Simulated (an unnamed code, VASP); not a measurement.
**Two plane-wave programs on ZrSe2**

```xyz
3
Lattice="3.8108 0.0000 0.0000 -1.9054 3.3002 0.0000 0.0000 0.0000 32.0000" Properties=species:S:1:pos:R:3 pbc="T T T"
Zr    0.0000    0.0000   16.0000
Se    0.0000    2.2002   17.6551
Se    0.0000    2.2002   14.3449
```

Alike in both runs: task single point; functional PBE; dispersion D3(BJ); k mesh 9 × 9 × 1; occupations gaussian, width 0.02 eV; no spin polarisation.

```csv
,VASP,unnamed code
version,VASP 6.6.1,unnamed code
potentials or method,"VASP PAW PBE potentials, release 64 (Zr_sv, Se)","scalar-relativistic, plane waves, PAW"
plane-wave cutoff (eV),400,420
valence electrons in the cell,24,24
```

The unnamed code gave:

| Quantity | Value |
| --- | --- |
| gap on the k mesh at the Fermi level (eV) | 0.79 |
| rms of the force components (eV/Å) | 0.001 |

Q: Which values does VASP return?

A: gap on the k mesh at the Fermi level (eV): 0.78; rms of the force components (eV/Å): 0.009.

Atom by atom the forces differ by 0.011 eV/Å (rms over components). The unnamed code's warnings: radial quadrature taken.

How long it took:

|  | VASP | unnamed code |
| --- | --- | --- |
| wall time | not given | 63 s |
| run on | 1 core | 1 thread |
| processor | Intel Xeon 6975P-C (Granite Rapids) | not recorded |
| launch command | `mpirun -np 1 vasp_std > vasp.out` | `dft run input.yaml --threads 1 --pin off --max-ram 3072MiB --backend cpu --events-out ev --progress --plain --runs-dir out` |

Each run was timed once on a shared host, so it is rough. A time includes anything else that the run computed. The unnamed code was a development build. These times show the scale of the cost.
